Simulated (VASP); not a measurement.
# HgH2 in VASP: notebook

The runs below take HgH2 through relaxation of cell and atoms, single point, with PBE.

Program: VASP 6.6.1. These are calculated values, not measurements. Logs are shortened: lines on timing, memory, paths and dates and some standing lists are left out, and cuts for length are marked.

## Step 1: The cell of the first run

It takes space group P4/mmm (No. 123, tetragonal). The conventional cell has a = 3.708 Å, b = 3.708 Å, c = 3.283 Å, α = 90.00°, β = 90.00°, γ = 90.00°. Within 2.5 Å of Hg (site symmetry 4/mmm) lie 4 H at 1.85 Å. Within 2.5 Å of H (site symmetry mmm) lie 2 Hg at 1.85 Å.

The cell was generated, and may not be a known phase.

## Step 2: Relaxation of cell and atoms, PBE

Contents of INCAR:

```
SYSTEM = HgH2
PREC = Accurate ; ENCUT = 500
EDIFF = 1E-7 ; ISMEAR = 0
SIGMA = 0.1 ; LREAL = .FALSE.
LASPH = .TRUE. ; NELM = 120
ALGO = Normal ; ISIF = 3
LWAVE = .FALSE. ; LCHARG = .FALSE.
GGA = PE ; IBRION = 2
NSW = 90 ; EDIFFG = -0.04
GGA_COMPAT = .FALSE. ; NELMIN = 4
```

Contents of KPOINTS:

```
regular mesh
0
G
  6 6 6
  0 0 0
```

Contents of POSCAR:

```
HgH2
1.0
    3.7077169912      0.0000000000      0.0000000000
    0.0000000000      3.7077169912      0.0000000000
    0.0000000000      0.0000000000      3.2827103770
Hg H
1 2
Direct
    0.5000000000      0.5000000000      0.5000000000
    0.5000000000      0.0000000000      0.5000000000
    0.0000000000      0.5000000000      0.5000000000
```

Potentials or basis: VASP PAW PBE potentials, release 64 (Hg, H).

Launch:

```sh
cat potpaw_PBE.64/Hg/POTCAR potpaw_PBE.64/H/POTCAR > POTCAR
mpirun -np 1 vasp_std > vasp.out
```

OUTCAR:

```text
SYSTEM = HgH2
   PREC = Accurate
   ENCUT = 500
   EDIFF = 1E-7
   ISMEAR = 0
   LREAL = .FALSE.
   LASPH = .TRUE.
   NELM = 120
   ISIF = 3
   GGA = PE
   IBRION = 2
   NSW = 90
   EDIFFG = -0.04
   NELMIN = 4

 ion  position               nearest neighbor table
   1  0.500  0.500  0.500-   2 1.85   3 1.85   2 1.85   3 1.85
   2  0.500  0.000  0.500-   1 1.85   1 1.85
   3  0.000  0.500  0.500-   1 1.85   1 1.85

  LATTYP: Found a simple tetragonal cell.
 ALAT       =     3.7077169912
 C/A-ratio  =     0.8853724232

  Lattice vectors:

 A1 = (   3.7077169912,   0.0000000000,   0.0000000000)
 A2 = (   0.0000000000,   3.7077169912,   0.0000000000)
 A3 = (   0.0000000000,   0.0000000000,   3.2827103770)

Analysis of symmetry for initial positions (statically):
=====================================================================
 Subroutine PRICEL returns:
 Original cell was already a primitive cell.

 Routine SETGRP: Setting up the symmetry group for a
 simple tetragonal supercell.

 Subroutine GETGRP returns: Found 16 space group operations
 (whereof 16 operations were pure point group operations)
 out of a pool of 16 trial point group operations.

The static configuration has the point symmetry D_4h.

Analysis of symmetry for dynamics (positions and initial velocities):
=====================================================================
 Subroutine PRICEL returns:
 Original cell was already a primitive cell.

 Routine SETGRP: Setting up the symmetry group for a
 simple tetragonal supercell.

 Subroutine GETGRP returns: Found 16 space group operations
 (whereof 16 operations were pure point group operations)
 out of a pool of 16 trial point group operations.

The dynamic configuration has the point symmetry D_4h.

 Subroutine INISYM returns: Found 16 space group operations
 (whereof 16 operations are pure point group operations),
 and found     1 'primitive' translations

----------------------------------------------------------------------------------------

                                     Primitive cell

  volume of cell :      45.1280

  direct lattice vectors                    reciprocal lattice vectors
     3.707716991  0.000000000  0.000000000     0.269707748  0.000000000  0.000000000
     0.000000000  3.707716991  0.000000000     0.000000000  0.269707748  0.000000000
     0.000000000  0.000000000  3.282710377     0.000000000  0.000000000  0.304626326

  length of vectors
     3.707716991  3.707716991  3.282710377     0.269707748  0.269707748  0.304626326

  position of ions in fractional coordinates (direct lattice)
     0.500000000  0.500000000  0.500000000
     0.500000000  0.000000000  0.500000000
     0.000000000  0.500000000  0.500000000

  ion indices of the primitive-cell ions
   primitive index   ion index
                 1           1
                 2           2
                 3           3

----------------------------------------------------------------------------------------

 KPOINTS: regular mesh

Automatic generation of k-mesh.
 Grid dimensions read from file:
 generate k-points for:    6    6    6

 Generating k-lattice:

  Cartesian coordinates                     Fractional coordinates (reciprocal lattice)
     0.044951291  0.000000000  0.000000000     0.166666667  0.000000000  0.000000000
     0.000000000  0.044951291  0.000000000     0.000000000  0.166666667  0.000000000
     0.000000000  0.000000000  0.050771054     0.000000000  0.000000000  0.166666667

  Length of vectors
     0.044951291  0.044951291  0.050771054

  Shift w.r.t. Gamma in fractional coordinates (k-lattice)
     0.000000000  0.000000000  0.000000000

 Subroutine IBZKPT returns following result:
 ===========================================

 Found     40 irreducible k-points:

 Following reciprocal coordinates:
            Coordinates               Weight
  0.000000  0.000000  0.000000      1.000000
  0.166667  0.000000  0.000000      4.000000
  0.333333  0.000000  0.000000      4.000000
  0.500000  0.000000  0.000000      2.000000
  0.166667  0.166667  0.000000      4.000000
  0.333333  0.166667  0.000000      8.000000
[... 16 lines left out ...]
  0.333333  0.000000  0.333333      8.000000
  0.500000  0.000000  0.333333      4.000000
 [... further k-points ...]
   k-points           NKPTS =     40   k-points in BZ     NKDIM =     40   number of bands    NBANDS=     11
   number of dos      NEDOS =    301   number of ions     NIONS =      3
   total plane-waves  NPLWV =  18816
   dimension x,y,z NGX =    28 NGY =   28 NGZ =   24
   dimension x,y,z NGXF=    56 NGYF=   56 NGZF=   48
   ions per type =               1   2
   NGX,Y,Z   is equivalent  to a cutoff of  12.55, 12.55, 12.15 a.u.
   NGXF,Y,Z  is equivalent  to a cutoff of  25.11, 25.11, 24.31 a.u.
 SYSTEM =  HgH2
   PREC   = accura    normal or accurate (medium, high low for compatibility)
   ISTART =      0    job   : 0-new  1-cont  2-samecut
   ICHARG =      2    charge: 1-file 2-atom 10-const
   ISPIN  =      1    spin polarized calculation?
   LNONCOLLINEAR =      F non collinear calculations
   LSORBIT =      F    spin-orbit coupling
   LASPH  =      T    aspherical Exc in radial PAW
   ENCUT  =  500.0 eV  36.75 Ry    6.06 a.u.   6.76  6.76  5.99*2*pi/ulx,y,z
   NELM   =    120;   NELMIN=  4; NELMDL= -5     # of ELM steps
   EDIFF  = 0.1E-06   stopping-criterion for ELM
   LREAL  =      F    real-space projection
   EDIFFG = -.4E-01   stopping-criterion for IOM
   NSW    =     90    number of steps for IOM
   IBRION =      2    ionic relax: 0-MD 1-quasi-New 2-CG
   NFREE  =      1    steps in history (QN), initial steepest desc. (CG)
   ISIF   =      3    stress and relaxation
   ISYM   =      2    0-nonsym 1-usesym 2-fastsym
   POTIM  = 0.5000    time-step for ionic-motion
   TEBEG  =    0.0;   TEEND  =   0.0 temperature during run
   PSTRESS=    0.0 pullay stress
   NELECT =      14.0000    total number of electrons
   NUPDOWN=      -1.0000    fix difference up-down
   EMIN   =  10.00;   EMAX   =-10.00  energy-range for DOS
   EFERMI =   0.00;   METHOD = LEGACY
   ISMEAR =     0;   SIGMA  =   0.10  broadening in eV -4-tet -1-fermi 0-gaus
   EFERMI_NEDOS =   21; number of points for ismear=-14 and -15
   IALGO  =     38    algorithm
   IMIX   =      4    mixing-type and parameters
     AMIX     =   0.40;   BMIX     =  1.00
     AMIX_MAG =   1.60;   BMIX_MAG =  1.00
  volume/ion in A,a.u.               =      15.04       101.51
  Fermi-wavevector in a.u.,A,eV,Ry     =   1.108245  2.094279 16.710757  1.228206
  Thomas-Fermi vector in A             =   2.244769
   LORBIT       =      0    0 simple, 1 ext, 2 COOP (PROOUT), +10 PAW based schemes
   GGA     = PE    functional components
   LHFCALC =     F    Hartree Fock is set to
   AEXX    =    0.0000 exact exchange contribution
   IVDW    =     0    specifies the selected vdW correction
   LEPSILON=     F    determine dielectric tensor
   LRPA    =     F    only Hartree local field effects (RPA)
 conjugate gradient relaxation of ions
 non-spin polarized calculation
 Gauss-broadening in eV      SIGMA  =   0.10
  energy-cutoff  :      500.00
  volume of cell :       45.13
 maximum number of plane-waves:      1164
 NGX is ok and might be reduce to    28

--------------------------------------- Ionic step        1  -------------------------------------------

 number of electron      13.9999998 magnetization

 Free energy of the ion-electron system (eV)
  ---------------------------------------------------
  ext. energy  EPLUGINS =         0.00000000
  ---------------------------------------------------
  free energy    TOTEN  =        -5.61969560 eV

  energy without entropy =       -5.61652407  energy(sigma->0) =       -5.61810983

------------------------ aborting loop because EDIFF is reached ----------------------------------------

  FORCE on cell =-STRESS in cart. coord.  units (eV):
  Direction    XX          YY          ZZ          XY          YZ          ZX
  --------------------------------------------------------------------------------------
  -------------------------------------------------------------------------------------
  Total        0.4525890      0.4525890     -0.2440710      0.0000000     -0.0000000      0.0000000
  in kB       16.0682603     16.0682603     -8.6652494      0.0000000     -0.0000000      0.0000000
  external PRESSURE =       7.8237571 kB  Pullay stress =       0.0000000 kB
[... 133 lines left out ...]
  energy  without entropy=       -5.6225289984  energy(sigma->0) =       -5.62387687

--------------------------------------- Ionic step        5  -------------------------------------------

 number of electron      14.0000000 magnetization

 Free energy of the ion-electron system (eV)
  ---------------------------------------------------
  ext. energy  EPLUGINS =         0.00000000
  ---------------------------------------------------
  free energy    TOTEN  =        -5.62644293 eV

  energy without entropy =       -5.62382524  energy(sigma->0) =       -5.62513408

 E-fermi :   0.4476     XC(G=0):  -8.3787

 val. band max:        0.2805632170   @ k =   0.1667   0.1667   0.0000
 cond. band min:       0.4820545326   @ k =   0.1667   0.1667   0.1667
 fundamental gap:      0.2014913156
 Fermi energy:         0.4475594720

 k-point     1 :       0.0000    0.0000    0.0000
  band No.  band energies     occupation
      1      -9.1563      2.00000
      2      -9.0115      2.00000
      3      -7.4656      2.00000
      4      -6.8000      2.00000
      5      -6.5782      2.00000
      6      -6.5782      2.00000
      7       2.9756      0.00000
      8       5.1891      0.00000
      9       5.1891      0.00000
     10       7.8342      0.00000
     11       8.8251      0.00000
[... 309 lines left out ...]
 k-point    24 :       0.5000    0.0000    0.3333
  band No.  band energies     occupation
      1      -8.8186      2.00000
      2      -7.1872      2.00000
      3      -6.9236      2.00000
      4      -6.9025      2.00000
      5      -6.7743      2.00000
      6      -4.2204      2.00000
      7      -3.8975      2.00000
      8       3.0176      0.00000
      9       6.3719      0.00000
     10       7.5068      0.00000
     11       8.5194      0.00000

 [... further k-points ...]

------------------------ aborting loop because EDIFF is reached ----------------------------------------

  FORCE on cell =-STRESS in cart. coord.  units (eV):
  Direction    XX          YY          ZZ          XY          YZ          ZX
  --------------------------------------------------------------------------------------
  -------------------------------------------------------------------------------------
  Total       -0.0283700     -0.0283700     -0.0731745      0.0000000      0.0000000      0.0000000
  in kB       -1.0083895     -1.0083895     -2.6009317      0.0000000      0.0000000      0.0000000
  external PRESSURE =      -1.5392369 kB  Pullay stress =       0.0000000 kB
[... 18 lines left out ...]
  FREE ENERGIE OF THE ION-ELECTRON SYSTEM (eV)
  ---------------------------------------------------
  free  energy   TOTEN  =        -5.6264429250 eV

  energy  without entropy=       -5.6238252372  energy(sigma->0) =       -5.62513408

 reached required accuracy - stopping structural energy minimisation
```

Run time: 36 s. Hardware: 1 thread of Intel Xeon 8481C, shared host; peak memory 0.17 GiB.

What came out:

```yaml
Free_energy: -5.6264 eV
Relaxed_volume: 15.03 Å³/atom
Relaxed_cell: a = 3.740 Å, b = 3.740 Å, c = 3.222 Å, α = 90.00°, β = 90.00°, γ = 90.00°
Space_group_after_relaxing_to_0.1_Å: P4/mmm (No. 123)
Energy_gained_by_relaxing: 2.2 meV/atom
Ionic_steps: 5
Pressure_after_relaxing: -0.2 GPa
Band_gap_on_the_k_mesh: zero (bands 7 and 8 overlap by 6.37 eV)
```

The path:
| step | energy change (eV) | largest force (eV/Å) | pressure (GPa) | volume (Å³) |
| --- | --- | --- | --- | --- |
| 1 | 0.0000 | 0.0000 | 0.78 | 45.13 |
| 2 | -0.0046 | 0.0000 | -0.10 | 45.61 |
| 3 | -0.0048 | 0.0000 | -0.36 | 45.75 |
| 4 | -0.0055 | 0.0000 | -0.31 | 45.56 |
| 5 | -0.0067 | 0.0000 | -0.15 | 45.08 |

Final structure:
```
Hg H
1.0
     3.74046    0.00000    0.00000
     0.00000    3.74046    0.00000
     0.00000    0.00000    3.22175
Hg H
1 2
Direct
  0.50000 0.50000 0.50000
  0.50000 0.00000 0.50000
  0.00000 0.50000 0.50000
```

Levels at points of the mesh, in eV from the Fermi level:
```
           k point  band 3  band 4  band 5  band 6  band 7  band 8  band 9  band 10  band 11
(0.00, 0.00, 0.00)   -7.91   -7.25   -7.03   -7.03    2.53    4.74    4.74     7.39     8.38
(0.50, 0.00, 0.00)   -7.42   -7.16   -7.02   -5.95   -5.14    5.65    6.36     6.37    10.20
(0.50, 0.50, 0.00)   -7.45   -7.15   -7.15   -4.60   -4.60   -3.74    4.60    10.33    10.33
(0.00, 0.00, 0.50)   -7.48   -7.48   -7.20   -4.96   -0.87    3.06    7.09     7.09     9.97
(0.50, 0.00, 0.50)   -7.45   -7.35   -7.06   -4.09   -3.58    0.67    5.50     7.36     8.85
(0.50, 0.50, 0.50)   -7.58   -7.41   -6.87   -3.69   -3.69   -0.80    2.26     7.30     7.38
```

Caveat: spin-orbit coupling is left out, which moves the levels of the heavy elements.

## Step 3: Single point, PBE

This run uses another cell than the first one, of 15.50 Å³/atom.

Contents of INCAR:

```
PREC = Accurate ; ENCUT = 500
EDIFF = 1E-6 ; ISMEAR = 1
SIGMA = 0.1 ; LREAL = False
LASPH = True ; NELM = 120
ALGO = Normal ; ISIF = 2
LWAVE = False ; LCHARG = False
GGA = PE ; NBANDS = 14
GGA_COMPAT = False
```

Contents of KPOINTS:

```
Automatic mesh
0
Gamma
  12 12 14
```

Contents of POSCAR:

```
HgH2
1.0
    3.7362779640      0.0000000000      0.0000000000
    0.0000000000      3.7362779640      0.0000000000
    0.0000000000      0.0000000000      3.3314214270
Hg H
1 2
Direct
    0.5000000000      0.5000000000      0.5000000000
    0.5000000000      0.0000000000      0.5000000000
    0.0000000000      0.5000000000      0.5000000000
```

Potentials or basis: VASP PAW PBE potentials, release 64 (Hg, H).

Launch:

```sh
cat potpaw_PBE.64/Hg/POTCAR potpaw_PBE.64/H/POTCAR > POTCAR
mpirun -np 1 vasp_std > vasp.out
```

OUTCAR:

```text
PREC = Accurate
   ENCUT = 500
   EDIFF = 1E-6
   ISMEAR = 1
   LREAL = False
   LASPH = True
   NELM = 120
   ISIF = 2
   GGA = PE

 ion  position               nearest neighbor table
   1  0.500  0.500  0.500-   2 1.87   3 1.87   2 1.87   3 1.87
   2  0.500  0.000  0.500-   1 1.87   1 1.87
   3  0.000  0.500  0.500-   1 1.87   1 1.87

  LATTYP: Found a simple tetragonal cell.
 ALAT       =     3.7362779640
 C/A-ratio  =     0.8916417513

  Lattice vectors:
[... 600 lines left out ...]

  FORCE on cell =-STRESS in cart. coord.  units (eV):
  Direction    XX          YY          ZZ          XY          YZ          ZX
  --------------------------------------------------------------------------------------
  -------------------------------------------------------------------------------------
  Total        0.1014180      0.1014180      0.0016014      0.0000000      0.0000000     -0.0000000
  in kB        3.4939598      3.4939598      0.0551706      0.0000000      0.0000000     -0.0000000
  external PRESSURE =       2.3476967 kB  Pullay stress =       0.0000000 kB

 VOLUME and BASIS-vectors are now :
 -----------------------------------------------------------------------------
  energy-cutoff  :      500.00
  volume of cell :       46.51
      direct lattice vectors                 reciprocal lattice vectors
     3.736277964  0.000000000  0.000000000     0.267646040  0.000000000  0.000000000
     0.000000000  3.736277964  0.000000000     0.000000000  0.267646040  0.000000000
     0.000000000  0.000000000  3.331421427     0.000000000  0.000000000  0.300172170

 POSITION                                       TOTAL-FORCE (eV/Angst)
 -----------------------------------------------------------------------------------
      1.86814      1.86814      1.66571         0.000000      0.000000      0.000000
      1.86814      0.00000      1.66571         0.000000      0.000000      0.000000
      0.00000      1.86814      1.66571         0.000000      0.000000      0.000000
 -----------------------------------------------------------------------------------
    total drift:                                0.000000      0.000000      0.000000

  FREE ENERGIE OF THE ION-ELECTRON SYSTEM (eV)
  ---------------------------------------------------
  free  energy   TOTEN  =        -5.6055101818 eV

  energy  without entropy=       -5.6052583498  energy(sigma->0) =       -5.60542624
```

OSZICAR:

```text
N       E                     dE             d eps       ncg     rms          rms(c)
DAV:   1     0.772134128472E+02    0.77213E+02   -0.64795E+03  6288   0.859E+02
DAV:   2    -0.418111963267E+01   -0.81395E+02   -0.75773E+02  7490   0.215E+02
DAV:   3    -0.625914092416E+01   -0.20780E+01   -0.20746E+01  7376   0.365E+01
DAV:   4    -0.626335362196E+01   -0.42127E-02   -0.42126E-02  7214   0.187E+00
DAV:   5    -0.626336722066E+01   -0.13599E-04   -0.13599E-04  7640   0.935E-02    0.725E+00
DAV:   6    -0.568895722204E+01    0.57441E+00   -0.99484E-01  7202   0.117E+01    0.486E+00
DAV:   7    -0.560783693632E+01    0.81120E-01   -0.24574E-01  6662   0.349E+00    0.180E+00
DAV:   8    -0.560519201010E+01    0.26449E-02   -0.33747E-02  7406   0.172E+00    0.228E-01
DAV:   9    -0.560542548240E+01   -0.23347E-03   -0.10322E-03  6758   0.307E-01    0.109E-01
DAV:  10    -0.560550607618E+01   -0.80594E-04   -0.19625E-04  6794   0.140E-01    0.142E-02
DAV:  11    -0.560550993889E+01   -0.38627E-05   -0.20258E-05  7112   0.389E-02    0.109E-02
DAV:  12    -0.560551018180E+01   -0.24291E-06   -0.42657E-06  6812   0.252E-02
   1 F= -.56055102E+01 E0= -.56054262E+01  d E =-.251832E-03
```

stdout:

```text
POSCAR found type information on POSCAR HgH
 POSCAR found :  2 types and       3 ions
 scaLAPACK will be used
 LDA part: xc-table for (Slater+PW92), standard interpolation
 POSCAR, INCAR and KPOINTS ok, starting setup
 FFT: planning ... GRIDC
 FFT: planning ... GRID_SOFT
 FFT: planning ... GRID
 WAVECAR not read
 entering main loop
```

It took 2.5 min on 1 thread of Intel Xeon 8481C, shared host; peak memory 0.26 GiB.

Results:

```yaml
Free_energy: -5.6055 eV
Pressure: 0.2 GPa
Band_gap_on_the_k_mesh: zero (bands 7 and 8 overlap by 6.38 eV)
```

Stress tensor (GPa, compression positive):
```
0.35 0.00 0.00
0.00 0.35 0.00
0.00 0.00 0.01
```

Levels at points of the mesh, in eV from the Fermi level:
| k point | band 3 | band 4 | band 5 | band 6 | band 7 | band 8 | band 9 | band 10 | band 11 | band 12 |
| --- | --- | --- | --- | --- | --- | --- | --- | --- | --- | --- |
| (0.00, 0.00, 0.00) | -7.60 | -7.09 | -6.94 | -6.94 | 2.74 | 5.00 | 5.00 | 7.53 | 7.69 | 8.43 |
| (0.50, 0.00, 0.00) | -7.27 | -7.09 | -6.93 | -5.72 | -4.93 | 5.85 | 6.45 | 6.64 | 9.50 | 11.60 |
| (0.50, 0.50, 0.00) | -7.29 | -7.08 | -7.08 | -4.40 | -4.40 | -3.48 | 4.78 | 10.19 | 10.19 | 11.86 |
| (0.00, 0.00, 0.50) | -7.29 | -7.29 | -7.06 | -5.10 | -0.73 | 3.20 | 7.07 | 7.07 | 10.14 | 10.18 |
| (0.50, 0.00, 0.50) | -7.27 | -7.22 | -6.97 | -4.03 | -3.70 | 0.84 | 5.50 | 7.39 | 8.83 | 9.06 |
| (0.50, 0.50, 0.50) | -7.44 | -7.26 | -6.81 | -3.62 | -3.62 | -0.97 | 2.47 | 7.25 | 7.39 | 7.39 |

Caveat: spin-orbit coupling is left out, which moves the levels of the heavy elements.

(Part 1 of 2 ends here.)

The gap in the log of VASP goes by the Fermi energy; the results here count the filled bands.